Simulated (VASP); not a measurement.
The system is N.

```
N
1.0
     4.08406    0.00000    0.00000
     0.00000    4.08406    0.00000
     0.00000    0.00000    5.34591
N
4
Cartesian
  3.6931 3.6931 0.0000
  2.4330 1.6511 2.6730
  0.3909 0.3909 0.0000
  1.6511 2.4330 2.6730
```

Base run:

```yaml
Program: VASP 6.6.1
Functional: BLYP
Potentials_or_basis: VASP PAW PBE potentials, release 64 (N)
Cutoff: 600 eV
k_mesh: 5 × 5 × 4
Occupations: gaussian, width 0.01 eV
Spin: no spin polarisation
```

Its results: band gap on the k mesh 6.97 eV (least direct gap 7.14 eV); pressure 1.4 GPa; largest force 0.599 eV/Å.

**Question.** The run is repeated on the same cell with these changes: functional from BLYP to LDA; potentials or basis from VASP PAW PBE potentials, release 64 (N) to VASP PAW LDA potentials, release 64 (N). What comes out?

**Answer.** Band gap on the k mesh 6.73 eV (least direct gap 6.90 eV); pressure -1.3 GPa; largest force 0.381 eV/Å.

Caveats: the standard files for N, O and F lose accuracy on very short bonds; this functional lacks dispersion, which holds the molecules together, so the pressure and a relaxed volume are unreliable (at least some runs); the PAW data sets were made with another functional, which shifts forces and pressure a little (at least some runs).

A k mesh can miss the band edges.

Wall times with 4 atoms in the input: LDA single point, 20 s; BLYP single point, 33 s. They ran on one MPI rank of Intel Xeon Platinum 8375C (Ice Lake). Launch command: `mpirun -np 1 vasp_std > vasp.out`. This isn't a like-for-like benchmark. The hosts were shared with other jobs.
